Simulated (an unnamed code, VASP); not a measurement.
This is a calculation of Ti for the unnamed code.

The input input.yaml:

```yaml
crystal:
  lattice:
    - [2.95, 0.0, 0.0]
    - [-1.475, 2.5547749412, 0.0]
    - [0.0, 0.0, 4.68]
  atoms:
    - { symbol: Ti, position: [0.6666666667, 0.3333333333, 0.75] }
    - { symbol: Ti, position: [0.3333333333, 0.6666666667, 0.25] }
kpoints:
  mp_grid: { grid: [10, 10, 6] }
scf:
  occupations: { method: gaussian, width: 0.016 }
hamiltonian:
  xc: pbe
  pseudopotentials: { kind: all_electron, lapw: { basis_error: 0.001 } }
output:
  forces: true
  stress: true
  eigenvalues: true
```

Potentials or basis: all-electron LAPW, scalar-relativistic.

Launch:

```console
$ dft run input.yaml --threads 1 --pin off --max-ram 3072MiB --backend cpu --events-out ev --progress --plain --runs-dir out
```

Q: Translate it to VASP 6.6.1. Potentials there: VASP PAW PBE potentials, release 64 (Ti_sv).

A: As run (the cutoff follows the program's own potentials):

Contents of INCAR:

```
ALGO = Normal ; EDIFF = 1E-6
ENCUT = 520 ; GGA = PE
ISIF = 2 ; ISMEAR = 0
LASPH = T ; LCHARG = F
LREAL = F ; LWAVE = F
NBANDS = 19 ; NELM = 80
PREC = Accurate ; SIGMA = 0.016
```

The input KPOINTS:

```
k-points
0
Gamma
  10 10 6
```

File POSCAR:

```
Ti
1.0
    2.9500000000      0.0000000000      0.0000000000
   -1.4750000000      2.5547749412      0.0000000000
    0.0000000000      0.0000000000      4.6800000000
Ti
2
Direct
    0.6666666667      0.3333333333      0.7500000000
    0.3333333333      0.6666666667      0.2500000000
```

Potentials or basis: VASP PAW PBE potentials, release 64 (Ti_sv).

Run with:

```bash
$ cat potpaw_PBE.64/Ti_sv/POTCAR > POTCAR
$ mpirun -np 1 vasp_std > vasp.out
```

Both were run:

|  | VASP | unnamed code | unnamed code less VASP |
| --- | --- | --- | --- |
| gap on the k mesh at the Fermi level (eV) | none | none | - |
| pressure (GPa) | -1.7 | -1.4 | +0.22 |
| traceless stress, the component that is largest in VASP (GPa) | -0.19 | -0.18 | +0.005 |

A gap of «none» marks a metal or a gap that the smearing closes. The unnamed code ran all-electron here, and VASP with PAW potentials.

Time and hardware:

|  | unnamed code | VASP |
| --- | --- | --- |
| wall time | 6.9 s | not given |
| run on | 1 thread | 1 core |
| processor | Arm Neoverse V1 | Intel Xeon Platinum 8259CL (Skylake/Cascade Lake) |
| launch command | `dft run input.yaml --threads 1 --pin off --max-ram 3072MiB --backend cpu --events-out ev --progress --plain --runs-dir out` | `mpirun -np 1 vasp_std > vasp.out` |

Each run was timed once on a shared host, so it is rough. A time includes anything else that the run computed. The unnamed code was a development build. These times show the scale of the cost.
